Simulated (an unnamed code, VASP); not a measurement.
# One calculation of InCuO, two programs

The input INCAR:

```
SYSTEM = InCuO
PREC     = Accurate       ! precision mode
ENCUT    = 520            ! plane-wave cutoff, eV
EDIFF    = 1E-6           ! SCF threshold, eV
ISMEAR   = 0              ! smearing method
SIGMA    = 0.1            ! smearing width, eV
LREAL    = .FALSE.        ! projectors in reciprocal space
LASPH    = .TRUE.         ! aspherical terms in the spheres
NELM     = 150            ! most SCF steps
ALGO     = Normal         ! electronic algorithm
ISIF     = 2              ! what is computed and relaxed
LWAVE    = .FALSE.        ! write WAVECAR
LCHARG   = .FALSE.        ! write CHGCAR
ISPIN    = 2              ! spin polarisation
MAGMOM   = 0 1 0          ! initial moments
LORBIT   = 11             ! projections on sites
LMAXMIX  = 4              ! l up to which the mixer works
GGA      = PE             ! functional
NBANDS   = 26             ! bands
```

The input KPOINTS:

```
Automatic mesh
0
G
  6 6 6
  0 0 0
```

File POSCAR:

```
InCuO
1.0
    3.4884765100      0.0000000000      0.0000000000
    0.0000000000      3.4884765100      0.0000000000
    0.0000000000      0.0000000000      2.5667353200
In Cu O
1 1 1
Direct
    0.5000000000      0.5000000000      0.5000000000
    0.0000000000      0.0000000000      0.0000000000
    0.0000000000      0.0000000000      0.5000000000
```

Input for the unnamed code:

```yaml
crystal:
  lattice:
    - [3.48847651, 0.0, 0.0]
    - [0.0, 3.48847651, 0.0]
    - [0.0, 0.0, 2.56673532]
  atoms:
    - { symbol: In, position: [0.5, 0.5, 0.5] }
    - { symbol: Cu, position: [0.0, 0.0, 0.0], spin: 1.0 }
    - { symbol: O, position: [0.0, 0.0, 0.5] }
basis:
  ecutwfc: 420
kpoints:
  mp_grid: { grid: [6, 6, 6] }
hamiltonian:
  xc: pbe
scf:
  occupations: { method: gaussian, width: 0.1 }
  lower_state_search: "off"
output:
  forces: true
  stress: true
  eigenvalues: true
  populations: true
magnetization:
  spin_polarized: true
```

Alike in both runs: task single point; functional PBE; k mesh 6 × 6 × 6; occupations gaussian, width 0.1 eV; collinear spin.

|  | VASP | unnamed code |
| --- | --- | --- |
| version | VASP 6.6.1 | unnamed code |
| potentials or method | VASP PAW PBE potentials, release 64 (In_d, Cu, O) | scalar-relativistic, plane waves, PAW |
| plane-wave cutoff (eV) | 520 | 420 |
| valence electrons in the cell | 30 | 38 |

|  | VASP | unnamed code | unnamed code less VASP |
| --- | --- | --- | --- |
| gap on the k mesh at the Fermi level (eV) | none | none | - |
| net moment per atom (μB) | 0.00 | 0.00 | 0.000 |

A gap of «none» marks a metal or a gap that the smearing closes. With one functional, cell and mesh, what is left measures potentials, basis and numerics. VASP's potentials hold 30 valence electrons a cell and the unnamed code's 38, so a difference there can come from the potentials and not from the codes. The unnamed code's warnings: seeded moment not kept.

The k mesh is coarse, so the values compare programs but aren't converged.

Time and hardware:

|  | unnamed code | VASP |
| --- | --- | --- |
| wall time | 3.3 s | not given |
| run on | 1 thread | 1 core |
| processor | AMD EPYC 9R45 (Zen 5) | Intel Xeon 6975P-C (Granite Rapids) |
| launch command | `dft run input.yaml --threads 1 --pin off --max-ram 2560MiB --backend cpu --events-out ev --progress --plain --runs-dir out` | `mpirun -np 1 vasp_std > vasp.out` |

Each time is that of a single run on a host shared with other jobs, which can slow it. A run may also have computed things that aren't shown. The unnamed code was a development build.
